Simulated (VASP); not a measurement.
## Al7GaO12: single point with PBEsol

The system is Al7GaO12.

```
Al O Ga
1.0
    11.86907    0.00000   -0.02604
     0.00000    8.79471    0.00000
    -2.71711    0.00000   10.98053
Al O Ga
42 72 6
Direct
  0.40644 0.16771 0.10049
  0.40933 0.16623 0.60181
  0.40790 0.49970 0.10126
  0.40953 0.49960 0.60194
  0.40602 0.83138 0.10078
  0.40980 0.83285 0.60164
  0.15835 0.16531 0.15957
  0.16003 0.16581 0.65912
  0.15857 0.49982 0.16070
  0.15914 0.50032 0.65780
  0.15789 0.83378 0.16066
  0.15987 0.83256 0.65748
  0.09061 0.99826 0.39836
  0.09137 0.99972 0.89846
  0.09085 0.66737 0.39845
  0.90985 0.99966 0.10146
  0.90892 0.33324 0.10148
  0.90889 0.33453 0.60234
  0.90846 0.66599 0.10168
  0.90929 0.66479 0.60201
  0.65680 0.99979 0.65692
  0.65685 0.33461 0.15884
  0.65710 0.33273 0.65803
  0.65694 0.66395 0.16042
  0.65756 0.66638 0.65676
  0.34296 0.99970 0.34125
  0.34054 0.00014 0.84109
  0.34304 0.33305 0.34169
  0.34224 0.33372 0.84095
  0.34236 0.66609 0.34190
  0.34108 0.66505 0.84060
  0.59003 0.16670 0.39821
  0.58970 0.16862 0.89662
  0.58960 0.49969 0.39797
  0.59067 0.49836 0.89854
  0.59016 0.83246 0.39781
  0.84054 0.16740 0.34031
  0.83932 0.16597 0.84195
  0.84088 0.50009 0.34138
  0.83862 0.49976 0.84060
  0.84159 0.83130 0.34062
  0.84002 0.83334 0.84171
  0.33986 0.16595 0.44499
  0.33613 0.16757 0.94410
  0.33961 0.49938 0.44527
  0.33681 0.49930 0.94490
  0.33964 0.83352 0.44510
  0.33739 0.83208 0.94373
  0.32667 0.16519 0.21754
  0.32717 0.16499 0.71681
  0.32743 0.50033 0.21807
  0.32738 0.49988 0.71665
  0.32606 0.83325 0.21783
  0.32718 0.83388 0.71631
  0.00163 0.16023 0.37118
  0.00081 0.15999 0.87072
  0.00188 0.50540 0.37028
  0.99852 0.49954 0.86891
  0.00473 0.83278 0.37244
  0.00107 0.83920 0.87067
  0.16131 0.99923 0.05526
  0.16128 0.99976 0.55460
  0.16550 0.33298 0.05920
  0.16739 0.33302 0.55832
  0.16520 0.66673 0.05984
  0.16350 0.66591 0.55370
  0.83326 0.99923 0.44072
  0.83508 0.99943 0.94627
  0.83951 0.33341 0.44542
  0.83742 0.33298 0.94508
  0.83823 0.66619 0.44579
  0.83760 0.66661 0.94494
  0.17309 0.99970 0.28358
  0.17318 0.99955 0.78296
  0.17557 0.33277 0.28051
  0.17596 0.33356 0.77973
  0.17363 0.66626 0.28432
  0.17545 0.66599 0.77917
  0.82964 0.99972 0.21825
  0.82322 0.00045 0.71958
  0.82670 0.33382 0.21685
  0.82508 0.33261 0.71606
  0.82666 0.66497 0.21736
  0.82566 0.66604 0.71574
  0.48910 0.99931 0.12563
  0.49482 0.99960 0.62845
  0.49343 0.33302 0.12782
  0.49465 0.33278 0.62832
  0.49345 0.66647 0.12762
  0.49499 0.66634 0.62793
  0.50567 0.99962 0.37019
  0.50172 0.00559 0.87180
  0.50479 0.33305 0.37136
  0.50386 0.33377 0.87093
  0.50459 0.66622 0.37140
  0.50097 0.65958 0.86972
  0.66146 0.17323 0.05227
  0.65999 0.16646 0.55444
  0.66005 0.49980 0.05520
  0.66014 0.49918 0.55430
  0.66556 0.82601 0.05682
  0.66033 0.83327 0.55368
  0.67313 0.17270 0.28423
  0.67183 0.16717 0.78239
  0.67251 0.49939 0.28323
  0.67237 0.49972 0.78290
  0.67349 0.82665 0.28463
  0.67374 0.83225 0.77840
  0.99528 0.16694 0.12770
  0.99873 0.17273 0.62910
  0.99520 0.49969 0.12733
  0.99611 0.49943 0.62760
  0.99496 0.83234 0.12812
  0.99865 0.82707 0.62936
  0.09026 0.33277 0.39863
  0.09110 0.33128 0.89811
  0.09091 0.66775 0.89842
  0.90940 0.99986 0.60185
  0.65628 0.00039 0.15661
  0.58915 0.83204 0.89664
```

| Quantity | Value |
| --- | --- |
| Program | VASP 6.6.1 |
| Task | single point |
| Functional | PBEsol |
| Potentials or basis | VASP PAW PBE potentials, release 64 (Al, O, Ga_d) |
| Cutoff | 520 eV |
| k mesh | 1 × 1 × 1, shifted |
| Occupations | fermi-dirac, width 0.05 eV |
| Spin | no spin polarisation |
| Dipole correction | no |
| Further INCAR settings | LREAL = Auto; ALGO = Normal; EDIFF = 1e-06; NBANDS = 384; ISYM = 0 |

The pressure is 0.2 GPa, the largest force is 0.044 eV/Å and the band gap on the k mesh is 4.81 eV.

Forces on the atoms (eV/Å):
```
Al  -0.034 -0.007  0.023
Al  -0.031 -0.007 -0.007
Al  -0.028 -0.002  0.024
Al  -0.027  0.007 -0.001
Al  -0.028  0.010  0.020
Al  -0.032  0.014 -0.001
Al  -0.006 -0.006  0.019
Al  -0.009  0.000 -0.010
Al  -0.008  0.002  0.027
Al  -0.012 -0.005 -0.004
Al  -0.008  0.010  0.017
Al  -0.013  0.011 -0.007
Al   0.018  0.003 -0.013
Al   0.026 -0.002 -0.012
Al   0.012 -0.004 -0.023
Al  -0.003  0.006  0.037
Al   0.001  0.000  0.038
Al   0.000 -0.005 -0.006
Al  -0.002  0.007  0.026
Al  -0.003  0.008 -0.001
Al   0.006 -0.003 -0.002
Al   0.009 -0.006  0.032
Al   0.006 -0.002  0.000
Al   0.009  0.000  0.024
Al   0.004  0.003  0.006
Al  -0.020  0.005 -0.019
Al  -0.011 -0.001 -0.014
Al  -0.021 -0.004 -0.015
Al  -0.022 -0.001 -0.018
Al  -0.014 -0.001 -0.018
Al  -0.011  0.005 -0.017
Al   0.023 -0.006 -0.022
Al   0.020 -0.015 -0.006
Al   0.025  0.002 -0.020
Al   0.016  0.012 -0.006
Al   0.021  0.009 -0.021
Al   0.010 -0.010 -0.001
Al   0.021 -0.008 -0.010
Al   0.006 -0.002  0.007
Al   0.024  0.006  0.001
Al   0.016  0.006  0.005
Al   0.015  0.003 -0.004
O    0.001 -0.003 -0.011
O   -0.002  0.002 -0.021
O    0.006  0.001 -0.008
O    0.002  0.000 -0.017
O    0.000 -0.003 -0.010
O    0.005 -0.005 -0.019
O    0.003  0.004  0.005
O    0.001  0.001  0.020
O    0.011  0.004  0.001
O    0.001  0.000  0.014
O    0.005 -0.001  0.002
O    0.003  0.001  0.019
O   -0.030  0.020 -0.018
O   -0.034  0.016 -0.016
O   -0.027 -0.010 -0.007
O   -0.016  0.003 -0.014
O   -0.037 -0.005 -0.013
O   -0.033 -0.010 -0.015
O    0.007 -0.001  0.012
O    0.008 -0.004  0.035
O    0.010 -0.004 -0.011
O    0.002  0.003  0.010
O    0.008  0.000 -0.003
O    0.010  0.000  0.031
O   -0.004  0.002  0.004
O   -0.011  0.003 -0.026
O   -0.010  0.004 -0.016
O   -0.012  0.002 -0.027
O   -0.013 -0.008 -0.021
O   -0.006 -0.004 -0.027
O    0.019 -0.002 -0.009
O    0.015 -0.001  0.001
O    0.013  0.002 -0.007
O    0.006 -0.001 -0.005
O    0.012 -0.002 -0.008
O    0.012 -0.003 -0.012
O    0.002 -0.001  0.010
O   -0.016  0.001  0.015
O   -0.014  0.003  0.000
O   -0.023 -0.001  0.011
O   -0.015  0.003 -0.001
O   -0.021 -0.008  0.013
O    0.013  0.001 -0.001
O    0.042  0.000  0.013
O    0.035  0.002  0.001
O    0.038  0.002  0.014
O    0.039 -0.003 -0.002
O    0.039 -0.004  0.012
O   -0.024 -0.006 -0.003
O   -0.024 -0.016 -0.003
O   -0.026 -0.002 -0.004
O   -0.025  0.002 -0.002
O   -0.029 -0.001 -0.003
O   -0.017  0.009 -0.001
O    0.003  0.025 -0.005
O    0.003  0.000  0.027
O   -0.001 -0.001  0.005
O    0.004  0.003  0.029
O   -0.001 -0.016 -0.011
O    0.001 -0.004  0.028
O    0.003  0.018  0.000
O   -0.002  0.007 -0.007
O   -0.002  0.001 -0.014
O    0.000 -0.003 -0.007
O    0.004 -0.025  0.004
O    0.005 -0.008 -0.005
O    0.018 -0.002  0.004
O    0.019 -0.016  0.019
O    0.023 -0.006  0.004
O    0.027  0.002  0.021
O    0.023 -0.007  0.001
O    0.020  0.002  0.017
Ga  -0.005  0.001 -0.009
Ga   0.011  0.003  0.001
Ga  -0.001 -0.002  0.004
Ga   0.007  0.004 -0.018
Ga  -0.002 -0.002  0.002
Ga   0.004  0.009  0.002
```

Stress tensor (GPa, compression positive):
```
 0.09  0.00 -0.06
 0.00  0.24  0.00
-0.06  0.00  0.17
```

Levels at points of the mesh, in eV from the valence-band top:
```tsv
k point	band 315	band 316	band 317	band 318	band 319	band 320	band 321	band 322
(0.25, 0.25, 0.25)	-0.20	-0.17	-0.15	0.00	4.82	5.41	5.66	5.95
```

Run time: 2.7 min on 1 × NVIDIA H100 80GB with 1 thread of AMD EPYC 7R13 Processor (Zen 3), with other jobs on the host, peak memory 2.1 GiB.

Caveat: the PAW data sets were made with another functional, which shifts forces and pressure a little; a shifted mesh leaves out Γ, where band edges can lie. A k mesh can miss the band edges.
